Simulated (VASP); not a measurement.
# Ti3H2 (P-4m2) in VASP: relaxation of cell and atoms with PBE

Aim: the relaxation of cell and atoms of Ti3H2 with PBE.

Program: VASP 6.6.1. These are calculated values, not measurements. Logs are shortened: lines on timing, memory, paths and dates and some standing lists are left out, and cuts for length are marked.

## Step 1: The cell of the first run

Symmetry: P-4m2, No. 115, tetragonal system. The conventional cell has a = 3.003 Å, b = 3.003 Å, c = 5.565 Å, α = 90.00°, β = 90.00°, γ = 90.00°. Ti (site symmetry -4m2) has 4 H at 2.07 Å and 4 Ti at 2.54 Å within 2.7 Å. Ti (site symmetry 2mm) has 5 H at 2.09 to 2.21 Å and 6 Ti at 2.54 to 2.58 Å within 2.8 Å. H (site symmetry 2mm) has 7 Ti at 2.07 to 2.21 Å within 2.7 Å.

The cell was generated, and may not be a known phase.

## Step 2: Relaxation of cell and atoms, PBE

Input file INCAR:

```
SYSTEM = Ti3H2
ALGO = Normal
EDIFF = 1E-7
EDIFFG = -0.08
ENCUT = 500
GGA = PE
GGA_COMPAT = .FALSE.
IBRION = 2
ISIF = 3
ISMEAR = 0
LASPH = .TRUE.
LCHARG = .FALSE.
LREAL = .FALSE.
LWAVE = .FALSE.
NELM = 120
NELMIN = 4
NSW = 36
PREC = Accurate
SIGMA = 0.2
```

Input file KPOINTS:

```
k-points
0
G
  5 5 3
  0 0 0
```

Input file POSCAR:

```
Ti3H2
1.0
    3.0029788500      0.0000000000      0.0000000000
    0.0000000000      3.0029788500      0.0000000000
    0.0000000000      0.0000000000      5.5647283100
Ti H
3 2
Direct
    0.0000000000      0.0000000000      0.0000000000
    0.5000000000      0.0000000000      0.6316150300
    0.0000000000      0.5000000000      0.3683849700
    0.5000000000      0.0000000000      0.2560060200
    0.0000000000      0.5000000000      0.7439939800
```

Potentials or basis: VASP PAW PBE potentials, release 64 (Ti_sv, H).

The run is started by

```bash
> cat potpaw_PBE.64/Ti_sv/POTCAR potpaw_PBE.64/H/POTCAR > POTCAR
> mpirun -np 1 vasp_std > vasp.out
```

OUTCAR:

```text
SYSTEM = Ti3H2
   EDIFF = 1E-7
   EDIFFG = -0.08
   ENCUT = 500
   GGA = PE
   IBRION = 2
   ISIF = 3
   ISMEAR = 0
   LASPH = .TRUE.
   LREAL = .FALSE.
   NELM = 120
   NELMIN = 4
   NSW = 36
   PREC = Accurate

 ion  position               nearest neighbor table
   1  0.000  0.000  0.000-   2 2.54   3 2.54   3 2.54   2 2.54
   2  0.500  0.000  0.632-   1 2.54   1 2.54   3 2.58   3 2.58   3 2.58   3 2.58
   3  0.000  0.500  0.368-   1 2.54   1 2.54   2 2.58   2 2.58   2 2.58   2 2.58
   4  0.500  0.000  0.256-
   5  0.000  0.500  0.744-

  LATTYP: Found a simple tetragonal cell.
 ALAT       =     3.0029788500
 C/A-ratio  =     1.8530694314

  Lattice vectors:

 A1 = (   3.0029788500,   0.0000000000,   0.0000000000)
 A2 = (   0.0000000000,   3.0029788500,   0.0000000000)
 A3 = (   0.0000000000,   0.0000000000,   5.5647283100)

Analysis of symmetry for initial positions (statically):
=====================================================================
 Subroutine PRICEL returns:
 Original cell was already a primitive cell.

 Routine SETGRP: Setting up the symmetry group for a
 simple tetragonal supercell.

 Subroutine GETGRP returns: Found  8 space group operations
 (whereof  8 operations were pure point group operations)
 out of a pool of 16 trial point group operations.

The static configuration has the point symmetry D_2d.

Analysis of symmetry for dynamics (positions and initial velocities):
=====================================================================
 Subroutine PRICEL returns:
 Original cell was already a primitive cell.

 Routine SETGRP: Setting up the symmetry group for a
 simple tetragonal supercell.

 Subroutine GETGRP returns: Found  8 space group operations
 (whereof  8 operations were pure point group operations)
 out of a pool of 16 trial point group operations.

The dynamic configuration has the point symmetry D_2d.

 Subroutine INISYM returns: Found  8 space group operations
 (whereof  8 operations are pure point group operations),
 and found     1 'primitive' translations

----------------------------------------------------------------------------------------

                                     Primitive cell

  volume of cell :      50.1821

  direct lattice vectors                    reciprocal lattice vectors
     3.002978850  0.000000000  0.000000000     0.333002678  0.000000000  0.000000000
[... 82 lines left out ...]
   NSW    =     36    number of steps for IOM
   IBRION =      2    ionic relax: 0-MD 1-quasi-New 2-CG
   NFREE  =      1    steps in history (QN), initial steepest desc. (CG)
   ISIF   =      3    stress and relaxation
   ISYM   =      2    0-nonsym 1-usesym 2-fastsym
   POTIM  = 0.5000    time-step for ionic-motion
   TEBEG  =    0.0;   TEEND  =   0.0 temperature during run
   PSTRESS=    0.0 pullay stress
   NELECT =      38.0000    total number of electrons
   NUPDOWN=      -1.0000    fix difference up-down
   EMIN   =  10.00;   EMAX   =-10.00  energy-range for DOS
   EFERMI =   0.00;   METHOD = LEGACY
   ISMEAR =     0;   SIGMA  =   0.20  broadening in eV -4-tet -1-fermi 0-gaus
   EFERMI_NEDOS =   21; number of points for ismear=-14 and -15
   IALGO  =     38    algorithm
   IMIX   =      4    mixing-type and parameters
     AMIX     =   0.40;   BMIX     =  1.00
     AMIX_MAG =   1.60;   BMIX_MAG =  1.00
  volume/ion in A,a.u.               =      10.04        67.73
  Fermi-wavevector in a.u.,A,eV,Ry     =   1.492175  2.819803 30.294559  2.226587
  Thomas-Fermi vector in A             =   2.604737
   LORBIT       =      0    0 simple, 1 ext, 2 COOP (PROOUT), +10 PAW based schemes
   GGA     = PE    functional components
   LHFCALC =     F    Hartree Fock is set to
   AEXX    =    0.0000 exact exchange contribution
   IVDW    =     0    specifies the selected vdW correction
   LEPSILON=     F    determine dielectric tensor
   LRPA    =     F    only Hartree local field effects (RPA)
 conjugate gradient relaxation of ions
 non-spin polarized calculation
 Gauss-broadening in eV      SIGMA  =   0.20
  energy-cutoff  :      500.00
  volume of cell :       50.18
 maximum number of plane-waves:      1296
 NGX is ok and might be reduce to    24
   NGX = 11   NGY = 11   NGZ = 21

--------------------------------------- Ionic step        1  -------------------------------------------

 number of electron      37.9999982 magnetization

 Free energy of the ion-electron system (eV)
  ---------------------------------------------------
  ext. energy  EPLUGINS =         0.00000000
  ---------------------------------------------------
  free energy    TOTEN  =       -28.85582456 eV

  energy without entropy =      -28.74576549  energy(sigma->0) =      -28.80079502

------------------------ aborting loop because EDIFF is reached ----------------------------------------

  FORCE on cell =-STRESS in cart. coord.  units (eV):
  Direction    XX          YY          ZZ          XY          YZ          ZX
  --------------------------------------------------------------------------------------
  -------------------------------------------------------------------------------------
  Total        4.6108330      4.6108330      8.9092718      0.0000000      0.0000000      0.0000000
  in kB      147.2114076    147.2114076    284.4489132      0.0000000      0.0000000      0.0000000
  external PRESSURE =     192.9572428 kB  Pullay stress =       0.0000000 kB
[... 98 lines left out ...]
  FREE ENERGIE OF THE ION-ELECTRON SYSTEM (eV)
  ---------------------------------------------------
  free  energy   TOTEN  =       -29.4099009420 eV

  energy  without entropy=      -29.2694644394  energy(sigma->0) =      -29.33968269

[... ionic steps 4 to 16 ...]

--------------------------------------- Ionic step       17  -------------------------------------------

 number of electron      37.9999996 magnetization

------------------------ aborting loop because EDIFF is reached ----------------------------------------
[... 73 lines left out ...]
--------------------------------------- Ionic step       19  -------------------------------------------

 number of electron      38.0000009 magnetization

 Free energy of the ion-electron system (eV)
  ---------------------------------------------------
  ext. energy  EPLUGINS =         0.00000000
  ---------------------------------------------------
  free energy    TOTEN  =       -30.45454901 eV

  energy without entropy =      -30.35409261  energy(sigma->0) =      -30.40432081

 E-fermi :   8.2407     XC(G=0): -11.5905

 val. band max:        8.2307525531   @ k =   0.4000   0.0000   0.3333
 cond. band min:       8.2653914652   @ k =   0.2000   0.0000   0.3333
 fundamental gap:      0.0346389121
 Fermi energy:         8.2407446158

 k-point     1 :       0.0000    0.0000    0.0000
  band No.  band energies     occupation
      1     -48.4607      2.00000
      2     -48.3715      2.00000
      3     -48.3622      2.00000
      4     -24.9172      2.00000
      5     -24.7528      2.00000
      6     -24.4372      2.00000
[... 333 lines left out ...]
  FREE ENERGIE OF THE ION-ELECTRON SYSTEM (eV)
  ---------------------------------------------------
  free  energy   TOTEN  =       -30.4545490124 eV

  energy  without entropy=      -30.3540926137  energy(sigma->0) =      -30.40432081

 reached required accuracy - stopping structural energy minimisation
```

It took 5.4 min on 1 thread of Intel Xeon 8481C, shared host; peak memory 0.17 GiB.

What came out:

* Free energy: -30.4545 eV
* Relaxed volume: 11.12 Å³/atom
* Relaxed cell: a = 2.763 Å, b = 2.763 Å, c = 7.283 Å, α = 90.00°, β = 90.00°, γ = 90.00°
* Space group after relaxing (to 0.1 Å): P-4m2 (No. 115)
* Energy gained by relaxing: 319.7 meV/atom
* Ionic steps: 19
* Pressure after relaxing: 0.2 GPa
* Largest force after relaxing: 0.070 eV/Å
* Band gap on the k mesh: zero (bands 19 and 20 overlap by 0.71 eV)

Forces on the atoms (eV/Å):
```
Ti   0.000  0.000  0.000
Ti   0.000  0.000 -0.070
Ti   0.000  0.000  0.070
H    0.000  0.000  0.041
H    0.000  0.000 -0.041
```

Stress tensor (GPa, compression positive):
```
 0.47  0.00  0.00
 0.00  0.47  0.00
 0.00  0.00 -0.25
```

Step by step:
```tsv
step	energy change (eV)	largest force (eV/Å)	pressure (GPa)	volume (Å³)
1	0.0000	0.7337	19.30	50.18
2	-0.5526	0.3054	-3.25	59.45
3	-0.5541	0.3091	-2.43	58.97
4	-0.7557	0.4813	-3.17	58.98
5	-1.3622	0.5590	-4.26	58.37
6	-0.7933	0.3554	7.79	54.59
7	-1.4877	0.3598	-2.91	57.67
8	-1.5003	0.2175	3.94	54.42
9	-1.5138	0.2472	0.90	55.75
10	-1.5310	0.1852	0.45	55.93
11	-1.5361	0.1798	0.14	56.10
12	-1.5466	0.1811	-0.43	56.35
13	-1.5607	0.1604	-1.80	56.97
14	-1.5659	0.1561	-1.48	56.78
15	-1.5780	0.1476	-0.50	56.21
16	-1.5834	0.1828	1.58	55.08
17	-1.5847	0.1711	0.92	55.44
18	-1.5921	0.1393	0.68	55.48
19	-1.5987	0.0703	0.23	55.58
```

Final structure:
```
Ti H
1.0
     2.76253    0.00000    0.00000
     0.00000    2.76253    0.00000
     0.00000    0.00000    7.28278
Ti H
3 2
Direct
  0.00000 0.00000 0.00000
  0.50000 0.00000 0.66200
  0.00000 0.50000 0.33800
  0.50000 0.00000 0.23293
  0.00000 0.50000 0.76707
```

Caveat: the k points lie up to 0.45 Å⁻¹ apart in the final cell, too coarse for converged energies and pressures of a metal; a cell axis changed by over 15 % at a fixed basis, so the end point is rough; the relaxation stopped at a loose force limit of 0.08 eV/Å, so its end isn't a converged minimum.

The gap in the log of VASP goes by the Fermi energy; the results here count the filled bands.